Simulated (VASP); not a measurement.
Here is a VASP 6.6.1 calculation.

Contents of POSCAR:

```
CaCr2IrO6
1.0
    0.0000000000      3.7470390000      3.7470390000
    3.7470390000      0.0000000000      3.7470390000
    3.7470390000      3.7470390000      0.0000000000
Ir O Cr Ca
1 6 2 1
Direct
    0.5000000000      0.5000000000      0.5000000000
    0.7326000000      0.2674000000      0.2674000000
    0.2674000000      0.7326000000      0.2674000000
    0.2674000000      0.7326000000      0.7326000000
    0.7326000000      0.2674000000      0.7326000000
    0.2674000000      0.2674000000      0.7326000000
    0.7326000000      0.7326000000      0.2674000000
    0.2500000000      0.2500000000      0.2500000000
    0.7500000000      0.7500000000      0.7500000000
    0.0000000000      0.0000000000      0.0000000000
```

The input INCAR.step1:

```
SYSTEM = CaCr2IrO6
PREC = Accurate ; ENCUT = 520
ISMEAR = -1 ; SIGMA = 0.046
LREAL = .False. ; LASPH = .True.
NELM = 100 ; NBANDS = 50
GGA = PE ; ALGO = Normal
EDIFF = 1E-4 ; LWAVE = .True.
LCHARG = .False.
```

INCAR.step2

```
SYSTEM = CaCr2IrO6
PREC = Accurate ; ENCUT = 520
EDIFF = 1E-6 ; ISMEAR = -1
SIGMA = 0.046 ; LREAL = .False.
LASPH = .True. ; NELM = 100
ALGO = Normal ; ISIF = 2
LWAVE = .False. ; LCHARG = .False.
METAGGA = R2SCAN ; LMIXTAU = .True.
NBANDS = 50 ; ISTART = 1
```

Contents of KPOINTS:

```
regular mesh
0
Gamma
  8 8 8
  0 0 0
```

Potentials or basis: VASP PAW PBE potentials, release 64 (Ir, O, Cr_pv, Ca_sv).

Launch:

```sh
$ cat potpaw_PBE.64/Ir/POTCAR potpaw_PBE.64/O/POTCAR potpaw_PBE.64/Cr_pv/POTCAR potpaw_PBE.64/Ca_sv/POTCAR > POTCAR
$ cp INCAR.step1 INCAR
$ mpirun -np 1 vasp_std > vasp.out
$ cp INCAR.step2 INCAR
$ mpirun -np 1 vasp_std > vasp.out
```

**Question.** Predict the band gap on the k mesh.

**Answer.** Zero (an odd number of electrons rules out a gap without spin polarisation).

**Question.** Predict the pressure.

**Answer.** 53.8 GPa.

Forces on the atoms (eV/Å):
```
Ir   0.000  0.000  0.000
O   -4.548  0.000  0.000
O    0.000 -4.548  0.000
O    4.548  0.000  0.000
O    0.000  4.548  0.000
O    0.000  0.000 -4.548
O    0.000  0.000  4.548
Cr   0.000  0.000  0.000
Cr   0.000  0.000  0.000
Ca   0.000  0.000  0.000
```

Caveat: the cell stands under pressure; the PAW data sets were made with another functional, which shifts forces and pressure a little; spin-orbit coupling is left out, which moves the levels of the heavy elements; an odd number of electrons without spin polarisation forces a metal; a magnetic or distorted state may lie lower; the run has no spin polarisation; semilocal functionals often make such compounds metallic where correlation or magnetic order opens a gap, which also shifts bond lengths. With open d or f shells a metallic result of r2SCAN can be an artefact of self-interaction; +U or a hybrid may open a gap.

Run time: the r2SCAN single point behind this (10 atoms in its input) needed 12 min on one MPI rank of Intel Xeon Platinum 8488C (Sapphire Rapids). The host was shared, so the time is rough.
